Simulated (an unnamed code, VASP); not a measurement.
# Two plane-wave programs on InP

POSCAR

```
InP
1.0
    0.0304948676      2.9547446261      2.9547446261
    2.9547446261      0.0304948676      2.9547446261
    2.9547446261      2.9547446261      0.0304948676
In P
1 1
Direct
    0.0008707381      0.0008707381      0.0008707381
    0.2491292619      0.2491292619      0.2491292619
```

Contents of INCAR.step1:

```
  ALGO = Normal
  EDIFF = 1E-4
  ENCUT = 520
  GGA = PE
  GGA_COMPAT = False
  ISMEAR = -1
  LASPH = True
  LCHARG = False
  LNONCOLLINEAR = True
  LREAL = False
  LSORBIT = True
  LWAVE = True
  MAGMOM = 0 0 0 0 0 0
  NBANDS = 30
  NELM = 150
  PREC = Accurate
  SIGMA = 0.02
```

INCAR.step2

```
  ALGO = Normal
  EDIFF = 1E-6
  ENCUT = 520
  GGA_COMPAT = False
  ISIF = 2
  ISMEAR = -1
  ISTART = 1
  LASPH = True
  LCHARG = False
  LMIXTAU = True
  LNONCOLLINEAR = True
  LORBIT = 11
  LORBMOM = True
  LREAL = False
  LSORBIT = True
  LWAVE = False
  MAGMOM = 0 0 0 0 0 0
  METAGGA = R2SCAN
  NBANDS = 30
  NELM = 150
  PREC = Accurate
  SIGMA = 0.02
```

KPOINTS

```
k-points
0
Gamma
  8 8 8
```

Input for the unnamed code:

```yaml
crystal:
  lattice:
    - [0.0304948676, 2.9547446261, 2.9547446261]
    - [2.9547446261, 0.0304948676, 2.9547446261]
    - [2.9547446261, 2.9547446261, 0.0304948676]
  atoms:
    - { symbol: In, position: [0.0008707381, 0.0008707381, 0.0008707381] }
    - { symbol: P, position: [0.2491292619, 0.2491292619, 0.2491292619] }
kpoints:
  mp_grid: { grid: [8, 8, 8] }
  band_path:
    path:
      - [0.0, 0.0, 0.0]
      - [-0.5, -0.5, 0.0]
      - [-0.375, -0.375, 0.25]
      - [-0.375, 0.0, 0.375]
      - [0.0, 0.0, 0.5]
      - [-0.5, -0.25, 0.25]
    npoints: 1
hamiltonian:
  xc: r2scan
scf:
  occupations: { method: fermi_dirac, width: 0.02 }
  n_extra_bands: 8
magnetization:
  noncollinear: true
  spin_orbit: true
output:
  forces: true
  stress: true
  eigenvalues: true
```

Change from the starting cell: epitaxial_111 strain -1.0%.

Alike in both runs: task single point; functional r2SCAN; k mesh 8 × 8 × 8; occupations fermi-dirac, width 0.02 eV; non-collinear spin, spin-orbit coupling.

|  | VASP | unnamed code |
| --- | --- | --- |
| version | VASP 6.6.1 | unnamed code |
| potentials or method | VASP PAW PBE potentials, release 64 (In_d, P) | plane waves, PAW |
| plane-wave cutoff (eV) | 520 | 500 |
| valence electrons in the cell | 18 | 18 |

The unnamed code gave:

```
pressure (GPa)                                                : 0.9
traceless stress, the component that is largest in VASP (GPa) : -0.49
net moment per atom (μB)                                      : 0.00
```

Task: Estimate VASP's values.

Result: Pressure (GPa): 0.8; traceless stress, the component that is largest in VASP (GPa): -0.49; net moment per atom (μB): 0.00.

VASP's potentials were made for PBE, not for r2SCAN.

How long it took:

|  | unnamed code | VASP |
| --- | --- | --- |
| wall time | 7 s | not given |
| run on | 2 threads | 1 core |
| processor | AMD EPYC 7R13 (Zen 3) | Intel Xeon 6975P-C (Granite Rapids) |
| GPUs | 1 NVIDIA H100 GPU | none |
| launch command | not recorded | `mpirun -np 1 vasp_ncl > vasp.out` |

Each time is that of a single run on a shared host, so it is rough. A time includes anything else that the run computed. The unnamed code was a development build. These times show the scale of the cost.
